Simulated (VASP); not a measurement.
Set up this calculation in VASP 6.6.1, as the native input.

* Task: single point
* Functional: PBEsol
* Potentials or basis: VASP PAW PBE potentials, release 64 (Al, Ti_sv)
* Cutoff: 400 eV
* k mesh: 1 × 1 × 1
* Occupations: fermi-dirac, width 0.1 eV
* Spin: no spin polarisation
* Dipole correction: no
* Further INCAR settings: ALGO = Normal; EDIFF = 1e-06; NBANDS = 66; NELMDL = -8

The structure of TiAl27 lies in POSCAR:

```
TiAl27
1.0
    8.5913470000      0.0000000000      0.0000000000
    0.0000000000      8.5913470000      0.0000000000
    0.0000000000      0.0000000000     15.0500000000
Al Ti
27 1
Direct
    0.0000000000      0.0000000000      0.0664451827
    0.3333353897      0.0000000000      0.0664451827
    0.6666707793      0.0000000000      0.0664451827
    0.0000000000      0.3333353897      0.0664451827
    0.3333353897      0.3333353897      0.0664451827
    0.6666707793      0.3333353897      0.0664451827
    0.0000000000      0.6666707793      0.0664451827
    0.3333353897      0.6666707793      0.0664451827
    0.6666707793      0.6666707793      0.0664451827
    0.1566925419      0.1460888496      0.1805382060
    0.5023775666      0.1699384276      0.1789900332
    0.8540220759      0.1562153176      0.1859867110
    0.1557148140      0.5033436550      0.1844385382
    0.4715442177      0.4875254137      0.1837475083
    0.8306031639      0.5052758316      0.1890697674
    0.1249629424      0.8423358991      0.1778803987
    0.5028547910      0.7894221942      0.1829966777
    0.8415327655      0.8382853120      0.2093754153
    0.0411227716      0.0099984321      0.3194485050
    0.3412154113     -0.0163071053      0.2759468439
    0.6418318338     -0.0058081695      0.2995083056
   -0.0009660883      0.3156082510      0.3047043189
    0.3287028216      0.3512720415      0.3310232558
    0.6987030090      0.3175404276      0.3120000000
    0.0253510887      0.6593843783      0.3104053156
    0.3571616884      0.6554734665      0.3327707641
    0.6493626669      0.6423439770      0.3124451827
    0.8437210137      0.8577234746      0.3890564784
```

The input as run:

INCAR

```
ALGO     = Normal         # electronic algorithm
EDIFF    = 1E-6           # SCF threshold, eV
ENCUT    = 400            # plane-wave cutoff, eV
GGA      = PS             # functional
GGA_COMPAT= F            
ISIF     = 2              # what is computed and relaxed
ISMEAR   = -1             # smearing method
LASPH    = T              # aspherical terms in the spheres
LCHARG   = T              # write CHGCAR
LELF     = T              # ELF
LREAL    = F              # projectors in reciprocal space
LVHAR    = T            
LWAVE    = F              # write WAVECAR
NBANDS   = 66             # bands
NELM     = 120            # most SCF steps
NELMDL   = -8           
PREC     = Accurate       # precision mode
SIGMA    = 0.1            # smearing width, eV
```

KPOINTS

```
k-points
0
Gamma
  1 1 1
```

Potentials or basis: VASP PAW PBE potentials, release 64 (Al, Ti_sv).

Launch:

```console
$ cat potpaw_PBE.64/Al/POTCAR potpaw_PBE.64/Ti_sv/POTCAR > POTCAR
$ mpirun -np 1 vasp_gam > vasp.out
```

It gave:

```
Largest force          : 2.483 eV/Å
Band gap on the k mesh : zero (an odd number of electrons rules out a gap without spin polarisation)
```

Caveat: the k points lie up to 0.73 Å⁻¹ apart, too coarse for converged energies and pressures of a metal; there is no dipole correction, which matters where the two faces differ; the PAW data sets were made with another functional, which shifts forces and pressure a little.

Wall time 2.5 min on 1 thread of Intel Xeon 8481C (shared host), peak memory 0.62 GiB.
